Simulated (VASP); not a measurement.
Runs of VASP 6.6.1 on Bi. The structure is that of space group Im-3m (No. 229), or close to it. The cells are those of the table. This isn't the form of Bi at room conditions, which is rhombohedral.

```tsv
task	level	cell	cutoff (eV)	smearing	share of exact exchange	second try	screening parameter	gap on the mesh (eV)	pressure (GPa)	relaxed volume (Å³/atom)
single point	B3LYP	a = 3.471 Å, angles 109.5°, 1 atom	520	fermi-dirac 0.05 eV	0.2	-	-	none	1.2	-
single point	r2SCAN0	a = 3.499 Å, angles 109.5°, 1 atom	520	fermi-dirac 0.05 eV	0.25	-	-	none	-4.1	-
single point	r2SCAN0	a = 3.455 Å, angles 109.5°, 1 atom	520	fermi-dirac 0.05 eV	0.25	-	-	none	-3.6	-
single point	B3LYP5	a = 3.499 Å, angles 109.5°, 1 atom	520	fermi-dirac 0.05 eV	0.2	-	-	none	0.0	-
single point	B3LYP	a = 3.432 Å, angles 109.5°, 1 atom	520	methfessel-paxton 0.2 eV	0.2	-	-	none	(a)	-
single point	B3LYP5	a = 3.432 Å, angles 109.5°, 1 atom	520	fermi-dirac 0.05 eV	0.2	-	-	none	(b)	-
relaxation of cell and atoms	PBEsol-based screened hybrid with 25 % exact exchange	relaxed from a = 3.432 Å, angles 109.5°, 1 atom	500	fermi-dirac 0.05 eV	0.25	timeout	0.207 1/Å	none	0.0	29.18
relaxation of cell and atoms	B3LYP	relaxed from a = 3.432 Å, angles 109.5°, 1 atom	600	fermi-dirac 0.05 eV	0.2	-	-	none	0.0	32.21
single point	B3LYP5	a = 3.477 Å, angles 109.5°, 1 atom	520	fermi-dirac 0.05 eV	0.2	-	-	none	1.0	-
single point	r2SCAN0	a = 3.477 Å, angles 109.5°, 1 atom	520	fermi-dirac 0.05 eV	0.25	-	-	none	-3.2	-
```

Alike in all rows: potentials or basis VASP PAW PBE potentials, release 64 (Bi_d); no spin polarisation; k mesh 5 × 5 × 5.

**Question.** Estimate the missing entries.

**Answer.** (a) 3.2; (b) 2.0.

Caveats: all runs use coarse meshes; the PAW data sets were made with another functional, which shifts forces and pressure a little; spin-orbit coupling is left out, which moves the levels of the heavy elements.

A k mesh can miss the band edges, and the runs leave out spin-orbit coupling on Bi.

A gap of «none» marks levels without a gap at the run's occupations.

Timing: 10 timed runs behind this needed 3.9 to 26 min of wall time each (median 6.7 min), on 1 to 8 MPI ranks of various Intel Xeon processors. Among them: B3LYP5 single point (3 runs), 3.9 to 7.6 min each on one MPI rank; B3LYP single point (2 runs), 5.2 to 5.8 min each on one MPI rank; r2SCAN0 single point (3 runs), 5.8 to 8.3 min each on one MPI rank; B3LYP cell relaxation, 26 min on one MPI rank. Launch command of the longest: `mpirun -np 1 vasp_std > vasp.out`. This isn't a like-for-like benchmark. The hosts were shared, so the times are rough.
